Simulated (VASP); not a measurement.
Write the native input for VASP 6.6.1 that does the following.

| Item | Value |
| --- | --- |
| Task | single point |
| Functional | PBE |
| Dispersion | D3(BJ) |
| Potentials or basis | VASP PAW PBE potentials, release 64 (Be, Si) |
| Cutoff | 520 eV |
| k mesh | 6 × 6 × 1 |
| Occupations | gaussian, width 0.1 eV |
| Spin | no spin polarisation |
| Dipole correction | yes |
| Further INCAR settings | ALGO = Normal; EDIFF = 1e-06; NBANDS = 17 |

The structure of Be2Si lies in POSCAR:

```
Be2Si
1.0
    3.7736951000      0.0000000000      0.0000000000
   -1.8868475500      3.2681160000      0.0000000000
    0.0000000000      0.0000000000     19.0000000000
Be Si
4 2
Direct
    0.0000000000      0.0000000000      0.4147368400
    0.3333333300      0.6666666700      0.3775805200
    0.3333333300      0.6666666700      0.5852631600
    0.6666666700      0.3333333300      0.6224194800
    0.6666666700      0.3333333300      0.4024024800
    0.0000000000      0.0000000000      0.5975975200
```

The input as run:

INCAR

```
SYSTEM = Be2Si
PREC = Accurate
ENCUT = 520
EDIFF = 1E-6
ISMEAR = 0
SIGMA = 0.1
LREAL = .FALSE.
LASPH = .TRUE.
NELM = 80
ALGO = Normal
ISIF = 2
LWAVE = .FALSE.
LCHARG = .TRUE.
LDIPOL = .TRUE.
IDIPOL = 3
DIPOL = 0.5 0.5 0.500
GGA = PE
IVDW = 12
LELF = .TRUE.
LVHAR = .TRUE.
LVACPOTAV = .TRUE.
NBANDS = 17
```

KPOINTS

```
regular mesh
0
G
  6 6 1
  0 0 0
```

Potentials or basis: VASP PAW PBE potentials, release 64 (Be, Si).

Launch:

```bash
$ cat potpaw_PBE.64/Be/POTCAR potpaw_PBE.64/Si/POTCAR > POTCAR
$ mpirun -np 1 vasp_std > vasp.out
```

It gave:

The largest force is 0.458 eV/Å, the band gap on the k mesh is 0.14 eV (least direct gap 0.41 eV) and the dispersion energy per atom is -0.179 eV.

It took 25 s on 1 thread of Intel(R) Xeon(R) 6975P-C (Granite Rapids), with other jobs on the host, peak memory 0.32 GiB.
